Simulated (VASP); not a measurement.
Tl, 1 atom in the cell. Symmetry: Im-3m, No. 229, cubic system. Conventional cell: a = 3.919 Å, b = 3.919 Å, c = 3.919 Å, α = 90.00°, β = 90.00°, γ = 90.00°. Tl (site symmetry m-3m) has 14 Tl at 3.39 to 3.92 Å within 4.5 Å. This isn't the form of Tl at room conditions, which is hcp.

| Property | Result |
| --- | --- |
| Program | VASP 6.6.1 |
| Task | single point |
| Functional | r2SCAN |
| Potentials or basis | VASP PAW PBE potentials, release 64 (Tl_d) |
| Cutoff | 520 eV |
| k mesh | 11 × 11 × 11 |
| Occupations | fermi-dirac, width 0.1 eV |
| Spin | non-collinear spin, zero start, spin-orbit coupling |
| Starting moments | [[0.0, 0.0, 0.0]] μB |
| Dipole correction | no |
| Further INCAR settings | ALGO = Normal; EDIFF = 1e-06; NBANDS = 24 |

Potentials or basis: VASP PAW PBE potentials, release 64 (Tl_d).

Launch:

```sh
$ cat potpaw_PBE.64/Tl_d/POTCAR > POTCAR
$ cp INCAR.step1 INCAR
$ mpirun -np 1 vasp_ncl > vasp.out
$ cp INCAR.step2 INCAR
$ mpirun -np 1 vasp_ncl > vasp.out
```

Hardware: 1 thread of Intel Xeon 8259CL, with other jobs on the host.

Q: Estimate the wall time of this run.

A: Wall time 14 min on 1 thread of Intel Xeon 8259CL, on a shared host, peak memory 0.31 GiB. Counts: k points 56.
